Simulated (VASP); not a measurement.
# HfB2 (P6/mmm) in VASP: a series of runs, part 2 of 3

VASP 6.6.1.

## Step 3: Single point, BLYP+D3(BJ) (volume scaled by 1.02)

Contents of INCAR:

```
SYSTEM = HfB2
AGGAC    = 1.0          
AGGAX    = 1.0          
ALDAC    = 0.0          
ALDAX    = 1.0          
ALGO     = Normal         ! electronic algorithm
EDIFF    = 1E-6           ! SCF threshold, eV
ENCUT    = 520            ! plane-wave cutoff, eV
GGA      = B5             ! functional
ISIF     = 2              ! what is computed and relaxed
ISMEAR   = 0              ! smearing method
IVDW     = 12             ! dispersion correction
LASPH    = .TRUE.         ! aspherical terms in the spheres
LCHARG   = .FALSE.        ! write CHGCAR
LREAL    = .FALSE.        ! projectors in reciprocal space
LWAVE    = .FALSE.        ! write WAVECAR
NBANDS   = 15             ! bands
NELM     = 60             ! most SCF steps
PREC     = Accurate       ! precision mode
SIGMA    = 0.05           ! smearing width, eV
VDW_A1   = 0.4298       
VDW_A2   = 4.2359       
VDW_S6   = 1.0          
VDW_S8   = 2.6996
```

Contents of KPOINTS:

```
k-points
0
G
  8 8 8
  0 0 0
```

Contents of POSCAR:

```
HfB2
1.0
    3.1233138745      0.0000000000      0.0000000000
   -1.5616569373      2.7048691593      0.0000000000
    0.0000000000      0.0000000000      3.5029022752
Hf B
1 2
Direct
    0.0000000000      0.0000000000      0.0000000000
    0.3333333333      0.6666666667      0.5000000000
    0.6666666667      0.3333333333      0.5000000000
```

Potentials or basis: VASP PAW PBE potentials, release 64 (Hf_pv, B).

Launch:

```console
cat potpaw_PBE.64/Hf_pv/POTCAR potpaw_PBE.64/B/POTCAR > POTCAR
mpirun -np 1 vasp_std > vasp.out
```

OUTCAR:

```text
SYSTEM = HfB2
   EDIFF = 1E-6
   ENCUT = 520
   GGA = B5
   ISIF = 2
   ISMEAR = 0
   IVDW = 12
   LASPH = .TRUE.
   LREAL = .FALSE.
   NELM = 60
   PREC = Accurate
 IVDW          = 12

 ion  position               nearest neighbor table
   1  0.000  0.000  0.000-   2 2.51   3 2.51   2 2.51   3 2.51   3 2.51   3 2.51   2 2.51   2 2.51
                             3 2.51   3 2.51   2 2.51   2 2.51
   2  0.333  0.667  0.500-   3 1.80   3 1.80   3 1.80   1 2.51   1 2.51   1 2.51   1 2.51   1 2.51
                             1 2.51
   3  0.667  0.333  0.500-   2 1.80   2 1.80   2 1.80   1 2.51   1 2.51   1 2.51   1 2.51   1 2.51
                             1 2.51

  LATTYP: Found a hexagonal cell.
 ALAT       =     3.1233138745
 C/A-ratio  =     1.1215338631

  Lattice vectors:

 A1 = (   3.1233138745,   0.0000000000,   0.0000000000)
 A2 = (  -1.5616569373,   2.7048691593,   0.0000000000)
 A3 = (   0.0000000000,   0.0000000000,   3.5029022752)

Analysis of symmetry for initial positions (statically):
=====================================================================
 Subroutine PRICEL returns:
 Original cell was already a primitive cell.

 Routine SETGRP: Setting up the symmetry group for a
 hexagonal supercell.

 Subroutine GETGRP returns: Found 24 space group operations
 (whereof 24 operations were pure point group operations)
 out of a pool of 24 trial point group operations.

The static configuration has the point symmetry D_6h.

Analysis of symmetry for dynamics (positions and initial velocities):
=====================================================================
 Subroutine PRICEL returns:
 Original cell was already a primitive cell.

 Routine SETGRP: Setting up the symmetry group for a
 hexagonal supercell.

 Subroutine GETGRP returns: Found 24 space group operations
 (whereof 24 operations were pure point group operations)
 out of a pool of 24 trial point group operations.

The dynamic configuration has the point symmetry D_6h.

 Subroutine INISYM returns: Found 24 space group operations
[... 130 lines left out ...]
 non-spin polarized calculation
 Gauss-broadening in eV      SIGMA  =   0.05
  energy-cutoff  :      520.00
  volume of cell :       29.59
 maximum number of plane-waves:       818
 NGX is ok and might be reduce to    24
   NGX = 11   NGY = 11   NGZ = 13

 number of electron      15.9999997 magnetization

 Free energy of the ion-electron system (eV)
  ---------------------------------------------------
  ext. energy  EPLUGINS =         0.00000000
  ---------------------------------------------------
  free energy    TOTEN  =       -23.35592665 eV

  energy without entropy =      -23.35499977  energy(sigma->0) =      -23.35546321

 E-fermi :   8.1667     XC(G=0): -11.9629

 val. band max:        8.1179493517   @ k =   0.1250   0.0000   0.3750
 cond. band min:       8.1667716316   @ k =   0.1250   0.1250   0.2500
 fundamental gap:      0.0488222798
 Fermi energy:         8.1666751313

 k-point     1 :       0.0000    0.0000    0.0000
  band No.  band energies     occupation
      1     -22.4926      2.00000
      2     -21.9595      2.00000
      3     -21.9595      2.00000
      4      -5.4483      2.00000
      5       5.2546      2.00000
      6       5.3349      2.00000
      7       5.3349      2.00000
      8       5.3704      2.00000
      9      12.1481      0.00000
     10      12.1481      0.00000
     11      12.6150      0.00000
     12      12.6150      0.00000
     13      13.4153      0.00000
     14      13.4153      0.00000
[... 401 lines left out ...]
      2     -22.4856      2.00000
      3     -22.1036      2.00000
      4      -2.5054      2.00000
      5       0.6362      2.00000
      6       4.1390      2.00000
      7       4.3016      2.00000
      8       5.5630      2.00000
      9       9.8898      0.00000
     10      12.0225      0.00000
     11      13.3212      0.00000
     12      14.0003      0.00000
     13      15.1292      0.00000
     14      16.6284      0.00000
     15      19.8644      0.00000

 [... further k-points ...]

------------------------ aborting loop because EDIFF is reached ----------------------------------------

 Edisp (eV)   -2.51700

 E8    (eV) :    -1.8759

  FORCE on cell =-STRESS in cart. coord.  units (eV):
  Direction    XX          YY          ZZ          XY          YZ          ZX
  --------------------------------------------------------------------------------------
  -------------------------------------------------------------------------------------
  Total      -0.87924    -0.87924    -0.79968     0.00000    -0.00000     0.00000
  in kB     -47.60230   -47.60230   -43.29512     0.00000    -0.00000     0.00000
  external pressure =      -46.17 kB  Pullay stress =        0.00 kB

 VOLUME and BASIS-vectors are now :
 -----------------------------------------------------------------------------
  energy-cutoff  :      520.00
  volume of cell :       29.59
      direct lattice vectors                 reciprocal lattice vectors
     3.123313874  0.000000000  0.000000000     0.320172752  0.184851825  0.000000000
    -1.561656937  2.704869159  0.000000000     0.000000000  0.369703650  0.000000000
     0.000000000  0.000000000  3.502902275     0.000000000  0.000000000  0.285477562

 POSITION                                       TOTAL-FORCE (eV/Angst)
 -----------------------------------------------------------------------------------
      0.00000      0.00000      0.00000         0.000000      0.000000      0.000000
     -0.00000      1.80325      1.75145         0.000000      0.000000      0.000000
      1.56166      0.90162      1.75145        -0.000000      0.000000     -0.000000
 -----------------------------------------------------------------------------------
    total drift:                               -0.000000      0.000000      0.000000

  FREE ENERGIE OF THE ION-ELECTRON SYSTEM (eV)
  ---------------------------------------------------
  free  energy   TOTEN  =       -25.8729311053 eV

  energy  without entropy=      -25.8720042260  energy(sigma->0) =      -25.87246767
```

OSZICAR:

```text
N       E                     dE             d eps       ncg     rms          rms(c)
DAV:   1     0.317696258968E+02    0.31770E+02   -0.80776E+03  1500   0.102E+03
DAV:   2    -0.246728370370E+02   -0.56442E+02   -0.53031E+02  2047   0.221E+02
DAV:   3    -0.261934455059E+02   -0.15206E+01   -0.15145E+01  1899   0.265E+01
DAV:   4    -0.262002226320E+02   -0.67771E-02   -0.67754E-02  1851   0.215E+00
DAV:   5    -0.262002694478E+02   -0.46816E-04   -0.46812E-04  1892   0.152E-01    0.497E+01
DAV:   6    -0.234540924159E+02    0.27462E+01   -0.34509E+00  1794   0.134E+01    0.373E+01
DAV:   7    -0.233990588640E+02    0.55034E-01   -0.89066E-01  1885   0.685E+00    0.142E+01
DAV:   8    -0.233600968123E+02    0.38962E-01   -0.16846E-01  1746   0.317E+00    0.206E+00
DAV:   9    -0.233559839912E+02    0.41128E-02   -0.14967E-02  1711   0.985E-01    0.451E-01
DAV:  10    -0.233559172782E+02    0.66713E-04   -0.63607E-04  1906   0.210E-01    0.258E-01
DAV:  11    -0.233559292563E+02   -0.11978E-04   -0.48080E-05  1829   0.571E-02    0.107E-01
DAV:  12    -0.233559265234E+02    0.27329E-05   -0.38333E-06  1843   0.154E-02    0.179E-02
DAV:  13    -0.233559266511E+02   -0.12772E-06   -0.39464E-07   932   0.536E-03
   1 F= -.25872931E+02 E0= -.25872468E+02  d E =-.926879E-03
```

stdout:

```text
POSCAR found type information on POSCAR HfB
 POSCAR found :  2 types and       3 ions
 scaLAPACK will be used
 -----------------------------------------------------------------------------
|                                                                             |
|                                                                             |
|     You enforced a specific xc type in the INCAR file but a different       |
|     I HOPE YOU KNOW WHAT YOU ARE DOING!                                     |
|                                                                             |
 -----------------------------------------------------------------------------

 LDA part: xc-table for (Slater(with rela. corr.)+VWN5), standard interpolation
 POSCAR, INCAR and KPOINTS ok, starting setup
 FFT: planning ... GRIDC
 FFT: planning ... GRID_SOFT
 FFT: planning ... GRID
 WAVECAR not read
 entering main loop
```

Wall time 25 s (1 thread of Intel Xeon 6975P-C, shared host); peak memory 0.17 GiB.

What came out:

| Item | Value |
| --- | --- |
| Free energy | -25.8729 eV |
| Pressure | -4.6 GPa |
| Band gap on the k mesh | zero (band 8 reaches 8.92 eV, above the bottom of band 9 at 8.17 eV) |
| Dispersion energy per atom | -0.839 eV |

Stress tensor (GPa, compression positive):
```
-4.76  0.00  0.00
 0.00 -4.76  0.00
 0.00  0.00 -4.33
```

Levels at points of the mesh, in eV from the Fermi level:
| k point | band 5 | band 6 | band 7 | band 8 | band 9 | band 10 | band 11 | band 12 |
| --- | --- | --- | --- | --- | --- | --- | --- | --- |
| (0.00, 0.00, 0.00) | -2.91 | -2.83 | -2.83 | -2.80 | 3.98 | 3.98 | 4.45 | 4.45 |
| (0.50, 0.00, 0.00) | -8.97 | -4.17 | -3.39 | -2.74 | 2.11 | 2.70 | 5.51 | 5.71 |
| (0.00, 0.00, 0.50) | -8.19 | -1.20 | -1.20 | 0.50 | 0.50 | 1.01 | 1.01 | 1.98 |
| (0.50, 0.00, 0.50) | -7.45 | -4.90 | -4.60 | -2.48 | 3.98 | 4.28 | 6.18 | 6.91 |

Caveat: the cell differs from its parent crystal (volume scaled by 1.02); the PAW data sets were made with another functional, which shifts forces and pressure a little; spin-orbit coupling is left out, which moves the levels of the heavy elements; pairwise dispersion overbinds metals, which lowers pressure and volume.

## Step 4: Single point, RPBE

This run uses another cell than the first one, of 10.27 Å³/atom, 1.036 times its volume.

Contents of INCAR:

```
SYSTEM = HfB2
PREC     = Accurate       ! precision mode
ENCUT    = 520            ! plane-wave cutoff, eV
EDIFF    = 1E-7           ! SCF threshold, eV
ISMEAR   = 0              ! smearing method
SIGMA    = 0.05           ! smearing width, eV
LREAL    = .FALSE.        ! projectors in reciprocal space
LASPH    = .TRUE.         ! aspherical terms in the spheres
NELM     = 100            ! most SCF steps
ALGO     = Normal         ! electronic algorithm
ISIF     = 2              ! what is computed and relaxed
LWAVE    = .FALSE.        ! write WAVECAR
LCHARG   = .FALSE.        ! write CHGCAR
GGA      = RP             ! functional
NBANDS   = 15             ! bands
```

Contents of KPOINTS:

```
regular mesh
0
G
  8 8 8
  0 0 0
```

Contents of POSCAR:

```
HfB2
1.0
    3.1773879481      0.0000000000      0.0000000000
   -1.5886939740      2.7516986807      0.0000000000
    0.0000000000      0.0000000000      3.5226005646
Hf B
1 2
Direct
    0.0000000000      0.0000000000      0.0000000000
    0.3333333333      0.6666666667      0.5000000000
    0.6666666667      0.3333333333      0.5000000000
```

Potentials or basis: VASP PAW PBE potentials, release 64 (Hf_pv, B).

Launch:

```console
cat potpaw_PBE.64/Hf_pv/POTCAR potpaw_PBE.64/B/POTCAR > POTCAR
mpirun -np 1 vasp_std > vasp.out
```

OUTCAR:

```text
SYSTEM = HfB2
   PREC = Accurate
   ENCUT = 520
   EDIFF = 1E-7
   ISMEAR = 0
   LREAL = .FALSE.
   LASPH = .TRUE.
   NELM = 100
   ISIF = 2
   GGA = RP

 ion  position               nearest neighbor table
   1  0.000  0.000  0.000-   2 2.54   3 2.54   2 2.54   3 2.54   2 2.54   2 2.54   3 2.54   3 2.54
                             3 2.54   3 2.54   2 2.54   2 2.54
   2  0.333  0.667  0.500-   3 1.83   3 1.83   3 1.83   1 2.54   1 2.54   1 2.54   1 2.54   1 2.54
                             1 2.54
   3  0.667  0.333  0.500-   2 1.83   2 1.83   2 1.83   1 2.54   1 2.54   1 2.54   1 2.54   1 2.54
                             1 2.54

  LATTYP: Found a hexagonal cell.
 ALAT       =     3.1773879481
 C/A-ratio  =     1.1086466689

  Lattice vectors:

 A1 = (   3.1773879481,   0.0000000000,   0.0000000000)
 A2 = (  -1.5886939740,   2.7516986807,   0.0000000000)
 A3 = (   0.0000000000,   0.0000000000,   3.5226005646)

Analysis of symmetry for initial positions (statically):
=====================================================================
 Subroutine PRICEL returns:
 Original cell was already a primitive cell.

 Routine SETGRP: Setting up the symmetry group for a
 hexagonal supercell.

 Subroutine GETGRP returns: Found 24 space group operations
 (whereof 24 operations were pure point group operations)
 out of a pool of 24 trial point group operations.

The static configuration has the point symmetry D_6h.

Analysis of symmetry for dynamics (positions and initial velocities):
=====================================================================
 Subroutine PRICEL returns:
 Original cell was already a primitive cell.

 Routine SETGRP: Setting up the symmetry group for a
 hexagonal supercell.

 Subroutine GETGRP returns: Found 24 space group operations
 (whereof 24 operations were pure point group operations)
 out of a pool of 24 trial point group operations.

The dynamic configuration has the point symmetry D_6h.

 Subroutine INISYM returns: Found 24 space group operations
 (whereof 24 operations are pure point group operations),
 and found     1 'primitive' translations

[... 122 lines left out ...]
   LHFCALC =     F    Hartree Fock is set to
   AEXX    =    0.0000 exact exchange contribution
   IVDW    =     0    specifies the selected vdW correction
   LEPSILON=     F    determine dielectric tensor
   LRPA    =     F    only Hartree local field effects (RPA)
 non-spin polarized calculation
 Gauss-broadening in eV      SIGMA  =   0.05
  energy-cutoff  :      520.00
  volume of cell :       30.80
 maximum number of plane-waves:       842
 NGX is ok and might be reduce to    24
   NGX = 11   NGY = 11   NGZ = 13

 number of electron      16.0000000 magnetization

 Free energy of the ion-electron system (eV)
  ---------------------------------------------------
  ext. energy  EPLUGINS =         0.00000000
  ---------------------------------------------------
  free energy    TOTEN  =       -25.27773558 eV

  energy without entropy =      -25.27704752  energy(sigma->0) =      -25.27739155

 E-fermi :   7.4920     XC(G=0): -12.3913

 val. band max:        7.4076143170   @ k =   0.1250  -0.0000   0.3750
 cond. band min:       7.4986672168   @ k =   0.1250   0.1250   0.2500
 fundamental gap:      0.0910528998
 Fermi energy:         7.4919987446

 k-point     1 :       0.0000    0.0000    0.0000
  band No.  band energies     occupation
      1     -23.2832      2.00000
      2     -22.8216      2.00000
      3     -22.8216      2.00000
      4      -6.1093      2.00000
      5       4.5875      2.00000
      6       4.6788      2.00000
      7       4.6788      2.00000
      8       4.6858      2.00000
      9      11.3709      0.00000
     10      11.3709      0.00000
     11      12.0001      0.00000
     12      12.0001      0.00000
     13      12.1763      0.00000
     14      12.3288      0.00000
[... 401 lines left out ...]
      2     -23.2886      2.00000
      3     -22.9427      2.00000
      4      -3.2005      2.00000
      5      -0.0325      2.00000
      6       3.4941      2.00000
      7       3.5379      2.00000
      8       4.9079      2.00000
      9       9.0207      0.00000
     10      11.1999      0.00000
     11      12.4231      0.00000
     12      13.2218      0.00000
     13      14.2017      0.00000
     14      15.7466      0.00000
     15      18.7119      0.00000

 [... further k-points ...]
[... 5 lines left out ...]
  --------------------------------------------------------------------------------------
  -------------------------------------------------------------------------------------
  Total       -0.7079507     -0.7079507     -0.7444002     -0.0000000     -0.0000000      0.0000000
  in kB      -36.8280814    -36.8280814    -38.7242102     -0.0000000     -0.0000000      0.0000000
  external PRESSURE =     -37.4601243 kB  Pullay stress =       0.0000000 kB

 VOLUME and BASIS-vectors are now :
 -----------------------------------------------------------------------------
  energy-cutoff  :      520.00
  volume of cell :       30.80
      direct lattice vectors                 reciprocal lattice vectors
     3.177387948  0.000000000  0.000000000     0.314723923  0.181705942  0.000000000
    -1.588693974  2.751698681  0.000000000     0.000000000  0.363411883  0.000000000
     0.000000000  0.000000000  3.522600565     0.000000000  0.000000000  0.283881179

 POSITION                                       TOTAL-FORCE (eV/Angst)
 -----------------------------------------------------------------------------------
      0.00000      0.00000      0.00000         0.000000      0.000000     -0.000000
     -0.00000      1.83447      1.76130        -0.000000      0.000000     -0.000000
      1.58869      0.91723      1.76130         0.000000     -0.000000      0.000000
 -----------------------------------------------------------------------------------
    total drift:                               -0.000000      0.000000      0.000000

  FREE ENERGIE OF THE ION-ELECTRON SYSTEM (eV)
  ---------------------------------------------------
  free  energy   TOTEN  =       -25.2777355804 eV

  energy  without entropy=      -25.2770475201  energy(sigma->0) =      -25.27739155
```

OSZICAR:

```text
N       E                     dE             d eps       ncg     rms          rms(c)
DAV:   1     0.300534426025E+02    0.30053E+02   -0.80349E+03  1500   0.101E+03
DAV:   2    -0.259088650315E+02   -0.55962E+02   -0.51964E+02  1965   0.218E+02
DAV:   3    -0.275401217241E+02   -0.16313E+01   -0.16222E+01  2025   0.272E+01
DAV:   4    -0.275474665359E+02   -0.73448E-02   -0.73428E-02  1696   0.224E+00
DAV:   5    -0.275475135229E+02   -0.46987E-04   -0.46977E-04  2011   0.158E-01    0.494E+01
DAV:   6    -0.253809295041E+02    0.21666E+01   -0.26949E+00  1787   0.116E+01    0.363E+01
DAV:   7    -0.253318106351E+02    0.49119E-01   -0.85751E-01  1836   0.675E+00    0.115E+01
DAV:   8    -0.252807547305E+02    0.51056E-01   -0.19077E-01  1689   0.325E+00    0.146E+00
DAV:   9    -0.252778137418E+02    0.29410E-02   -0.14034E-02  1696   0.945E-01    0.335E-01
DAV:  10    -0.252777317133E+02    0.82028E-04   -0.50641E-04  1899   0.182E-01    0.242E-01
DAV:  11    -0.252777386661E+02   -0.69527E-05   -0.44008E-05  1913   0.515E-02    0.123E-01
DAV:  12    -0.252777354870E+02    0.31791E-05   -0.43919E-06  1795   0.168E-02    0.802E-03
DAV:  13    -0.252777355932E+02   -0.10623E-06   -0.26497E-07  1751   0.429E-03    0.677E-03
DAV:  14    -0.252777355804E+02    0.12786E-07   -0.56782E-09   806   0.694E-04
   1 F= -.25277736E+02 E0= -.25277392E+02  d E =-.688060E-03
```

Wall time 20 s (1 thread of Intel Xeon 6975P-C, shared host); peak memory 0.15 GiB.

Results:

- Free energy: -25.2777 eV
- Pressure: -3.7 GPa
- Band gap on the k mesh: zero (band 8 reaches 8.07 eV, above the bottom of band 9 at 7.50 eV)

Levels at points of the mesh, in eV from the Fermi level:
```tsv
k point	band 6	band 7	band 8	band 9	band 10	band 11
(0.00, 0.00, 0.00)	-2.81	-2.81	-2.81	3.88	3.88	4.51
(0.50, 0.00, 0.00)	-4.00	-3.40	-2.75	2.03	2.64	5.32
(0.00, 0.00, 0.50)	-1.18	-1.18	0.32	0.32	1.00	1.00
(0.50, 0.00, 0.50)	-4.84	-4.58	-2.75	3.76	3.99	6.01
```

Caveat: the PAW data sets were made with another functional, which shifts forces and pressure a little; spin-orbit coupling is left out, which moves the levels of the heavy elements.

(Continued in part 3 of 3.)
